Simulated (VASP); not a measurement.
# Sm (Im-3m) in VASP: a series of runs, part 2 of 2

VASP 6.6.1.

## (3) Electric field gradients, PBE, collinear spin, ferromagnetic start (40.56 Å³/atom)

This run uses another cell than the first one, of 40.56 Å³/atom.

INCAR

```
SYSTEM = Sm
PREC = Accurate
ENCUT = 520
EDIFF = 1E-8
ISMEAR = -1
SIGMA = 0.05
LREAL = .FALSE.
LASPH = .TRUE.
NELM = 150
ALGO = Normal
ISIF = 2
LWAVE = .FALSE.
LCHARG = .FALSE.
ISPIN = 2
MAGMOM = 5
LORBIT = 11
LMAXMIX = 6
GGA = PE
LEFG = .TRUE.
NBANDS = 18
```

KPOINTS

```
Automatic mesh
0
G
  15 15 15
  0 0 0
```

POSCAR

```
Sm
1.0
   -2.1643807065      2.1643807065      2.1643807065
    2.1643807065     -2.1643807065      2.1643807065
    2.1643807065      2.1643807065     -2.1643807065
Sm
1
Direct
    0.0000000000      0.0000000000      0.0000000000
```

Potentials or basis: VASP PAW PBE potentials, release 64 (Sm).

Started as:

```sh
cat potpaw_PBE.64/Sm/POTCAR > POTCAR
mpirun -np 1 vasp_std > vasp.out
```

OUTCAR:

```text
SYSTEM = Sm
   PREC = Accurate
   ENCUT = 520
   EDIFF = 1E-8
   ISMEAR = -1
   LREAL = .FALSE.
   LASPH = .TRUE.
   NELM = 150
   ISIF = 2
   ISPIN = 2
   LORBIT = 11
   GGA = PE

 ion  position               nearest neighbor table
   1  0.000  0.000  0.000-

  LATTYP: Found a body centered cubic cell.
 ALAT       =     4.3287614130

  Lattice vectors:

 A1 = (  -2.1643807065,   2.1643807065,   2.1643807065)
 A2 = (   2.1643807065,  -2.1643807065,   2.1643807065)
 A3 = (   2.1643807065,   2.1643807065,  -2.1643807065)

Analysis of symmetry for initial positions (statically):
=====================================================================
 Subroutine PRICEL returns:
 Original cell was already a primitive cell.

 Routine SETGRP: Setting up the symmetry group for a
 body centered cubic supercell.

 Subroutine GETGRP returns: Found 48 space group operations
 (whereof 48 operations were pure point group operations)
 out of a pool of 48 trial point group operations.

The static configuration has the point symmetry O_h .

Analysis of symmetry for dynamics (positions and initial velocities):
=====================================================================
 Subroutine PRICEL returns:
 Original cell was already a primitive cell.

 Routine SETGRP: Setting up the symmetry group for a
 body centered cubic supercell.

 Subroutine GETGRP returns: Found 48 space group operations
 (whereof 48 operations were pure point group operations)
 out of a pool of 48 trial point group operations.

The dynamic configuration has the point symmetry O_h .

Analysis of structural, dynamic, and magnetic symmetry:
[... 680 lines left out ...]
      6       5.1140      0.00000
[... 493 lines left out ...]
     17      10.1961      0.00000
     18      10.3806      0.00000

 [... further k-points ...]

------------------------ aborting loop because EDIFF is reached ----------------------------------------

  FORCE on cell =-STRESS in cart. coord.  units (eV):
  Direction    XX          YY          ZZ          XY          YZ          ZX
  --------------------------------------------------------------------------------------
  -------------------------------------------------------------------------------------
  Total       -0.1492638     -0.1492638     -0.1492638     -0.0000000     -0.0000000     -0.0000000
  in kB       -5.8966326     -5.8966326     -5.8966326     -0.0000000     -0.0000000     -0.0000000
  external PRESSURE =      -5.8966326 kB  Pullay stress =       0.0000000 kB

 VOLUME and BASIS-vectors are now :
 -----------------------------------------------------------------------------
  energy-cutoff  :      520.00
  volume of cell :       40.56
      direct lattice vectors                 reciprocal lattice vectors
    -2.164380706  2.164380706  2.164380706     0.000000000  0.231012963  0.231012963
     2.164380706 -2.164380706  2.164380706     0.231012963  0.000000000  0.231012963
     2.164380706  2.164380706 -2.164380706     0.231012963  0.231012963  0.000000000

 POSITION                                       TOTAL-FORCE (eV/Angst)
 -----------------------------------------------------------------------------------
      0.00000      0.00000      0.00000         0.000000     -0.000000      0.000000
 -----------------------------------------------------------------------------------
    total drift:                                0.000000     -0.000000     -0.000000

  FREE ENERGIE OF THE ION-ELECTRON SYSTEM (eV)
  ---------------------------------------------------
  free  energy   TOTEN  =        -9.3143453665 eV

  energy  without entropy=       -9.2439765499  energy(sigma->0) =       -9.27916096

 Electric field gradients (V/A^2)
---------------------------------------------------------------------
 ion       V_xx      V_yy      V_zz      V_xy      V_xz      V_yz
---------------------------------------------------------------------
   1      -0.000     0.000    -0.000     0.002     0.002     0.002
---------------------------------------------------------------------

 Electric field gradients after diagonalization (V/A^2)
 (convention: |V_zz| > |V_xx| > |V_yy|)
----------------------------------------------------------------------
 ion       V_xx      V_yy      V_zz     asymmetry (V_yy - V_xx)/ V_zz
----------------------------------------------------------------------
   1      -0.002    -0.002     0.005       0.000
----------------------------------------------------------------------

           NMR quadrupolar parameters

 Cq : quadrupolar parameter    Cq=e*Q*V_zz/h
 eta: asymmetry parameters     (V_yy - V_xx)/ V_zz
 Q  : nuclear electric quadrupole moment in mb (millibarn)
----------------------------------------------------------------------
 ion       Cq(MHz)       eta       Q (mb)
----------------------------------------------------------------------
   1       0.000       0.000       1.000
----------------------------------------------------------------------

 total charge

# of ion       s       p       d       f       tot
--------------------------------------------------
    1        2.074   5.628   0.346   5.567  13.615

 magnetization (x)

# of ion       s       p       d       f       tot
--------------------------------------------------
    1       -0.009  -0.068   0.186   5.564   5.672
```

stdout:

```text
POSCAR found type information on POSCAR Sm
 POSCAR found :  1 types and       1 ions
 scaLAPACK will be used
 LDA part: xc-table for (Slater+PW92), standard interpolation
 POSCAR, INCAR and KPOINTS ok, starting setup
 FFT: planning ... GRIDC
 FFT: planning ... GRID_SOFT
 FFT: planning ... GRID
 WAVECAR not read
 entering main loop
ion   1
```

It took 2.4 min on 1 thread of Intel Xeon Platinum 8559C (Emerald Rapids), shared host; peak memory 0.29 GiB.

Results:

| Item | Value |
| --- | --- |
| Free energy | -9.3143 eV |
| Pressure | -0.6 GPa |
| Net moment | 6.47 μB per cell |
| Site moments | Sm +5.67 μB |
| Largest electric field gradient by atom | under 0.05 V/Å² on every atom |
| Valence electrons inside the program's atomic spheres | Sm 13.62 |

Levels at points of the mesh, in eV from the Fermi level:
Spin up:
```csv
k point,band 8,band 9,band 10,band 11,band 12,band 13,band 14,band 15,band 16,band 17
"(0.00, 0.00, 0.00)",-0.23,-0.23,-0.19,-0.19,-0.19,1.74,1.74,1.74,3.56,3.56
```
Spin down:
| k point | band 1 | band 2 | band 3 | band 4 | band 5 | band 6 | band 7 | band 8 | band 9 | band 10 |
| --- | --- | --- | --- | --- | --- | --- | --- | --- | --- | --- |
| (0.00, 0.00, 0.00) | -37.45 | -17.44 | -17.44 | -17.44 | -3.32 | 2.78 | 2.78 | 2.78 | 3.30 | 3.30 |

Caveat: the magnetic or orbital state may not be the lowest; spin-orbit coupling is left out, which moves the levels of the heavy elements; semilocal functionals describe open f shells poorly, which spoils levels, moments and volumes.
